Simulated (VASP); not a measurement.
Set up this calculation in VASP 6.6.1, as the native input.

- Task: single point
- Functional: PBE
- Potentials or basis: VASP PAW PBE potentials, release 64 (Y_sv, Tl_d)
- Cutoff: 500 eV
- k mesh: 3 × 3 × 4
- Occupations: gaussian, width 0.2 eV
- Spin: no spin polarisation
- Dipole correction: no
- Further INCAR settings: ALGO = Normal; EDIFF = 1e-06; NBANDS = 40

The structure of YTl4 lies in POSCAR:

```
YTl4
1.0
    7.3379792013      0.0000000000      0.0000000000
    0.0000000000      7.3379792013      0.0000000000
    0.0000000000      0.0000000000      3.1968525641
Y Tl
1 4
Direct
    0.5000000000      0.5000000000      0.5000000000
    0.0000000000      0.7035942405      0.5000000000
    0.0000000000      0.2964057595      0.5000000000
    0.2964057595      0.0000000000      0.5000000000
    0.7035942405      0.0000000000      0.5000000000
```

The cell was generated, and may not be a known phase.

One way to write it, as run:

INCAR

```
ALGO = Normal ; EDIFF = 1E-6
ENCUT = 500 ; GGA = PE
GGA_COMPAT = False ; ISIF = 2
ISMEAR = 0 ; LASPH = True
LCHARG = False ; LREAL = False
LWAVE = False ; NBANDS = 40
NELM = 120 ; PREC = Accurate
SIGMA = 0.2
```

KPOINTS

```
k-points
0
Gamma
  3 3 4
```

Potentials or basis: VASP PAW PBE potentials, release 64 (Y_sv, Tl_d).

Run with:

```console
$ cat potpaw_PBE.64/Y_sv/POTCAR potpaw_PBE.64/Tl_d/POTCAR > POTCAR
$ mpirun -np 1 vasp_std > vasp.out
```

It gave:

```json
{
 "Pressure": "0.1 GPa",
 "Largest force": "0.064 eV/Å",
 "Band gap on the k mesh": "zero (an odd number of electrons rules out a gap without spin polarisation)"
}
```

Caveat: the k points lie up to 0.49 Å⁻¹ apart, too coarse for converged energies and pressures of a metal; spin-orbit coupling is left out, which moves the levels of the heavy elements.

Wall time 76 s on 1 thread of Intel Xeon 8481C, with other jobs on the host, peak memory 0.28 GiB.
